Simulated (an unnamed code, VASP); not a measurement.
Two plane-wave programs on As

```xyz
8
Lattice="3.8160 0.0000 0.0000 0.0000 3.8160 0.0000 0.0000 0.0000 11.1352" Properties=species:S:1:pos:R:3 pbc="T T T"
As    0.0000    0.0000    8.2693
As    0.0000    0.0000    2.8660
As    1.9080    1.9080    2.8660
As    1.9080    1.9080    8.2693
As    0.0000    0.0000    5.5676
As    1.9080    1.9080    5.5676
As    0.0000    1.9080    0.4436
As    1.9080    0.0000   10.6916
```

Alike in both runs: task relaxation of cell and atoms; functional PBE; k mesh 10 × 10 × 4; occupations gaussian, width 0.1 eV; no spin polarisation.

```csv
,VASP,unnamed code
version,VASP 6.6.1,unnamed code
potentials or method,"VASP PAW PBE potentials, release 64 (As)","scalar-relativistic, plane waves, PAW"
plane-wave cutoff (eV),600,420
valence electrons in the cell,40,120
```

|  | VASP | unnamed code | unnamed code less VASP |
| --- | --- | --- | --- |
| gap on the k mesh at the Fermi level, each at its own relaxed structure (eV) | none | none | - |
| relaxed volume (Å³/atom) | 20.64 | 20.59 | -0.047 |
| relaxed length of the cell vector where the two differ most in proportion (Å) | 3.816 | 3.812 | -0.0041 |

A gap of «none» marks a metal or a gap that the smearing closes. VASP's potentials hold 40 valence electrons a cell and the unnamed code's 120, so a difference there can come from the potentials and not from the codes.

Time and hardware:

|  | VASP | unnamed code |
| --- | --- | --- |
| wall time | not given | 6.9 min |
| run on | 1 core | 1 thread |
| processor | Intel Xeon 8259CL | Arm Neoverse N1 |
| launch command | `mpirun -np 1 vasp_std > vasp.out` | `dft run input.yaml --threads 1 --pin off --max-ram 2560MiB --backend cpu --events-out ev --progress --plain --runs-dir out` |

Each run was timed once on a host shared with other jobs, which can slow it. The unnamed code's time covers its whole relaxation, of 5 steps. The unnamed code was a development build.
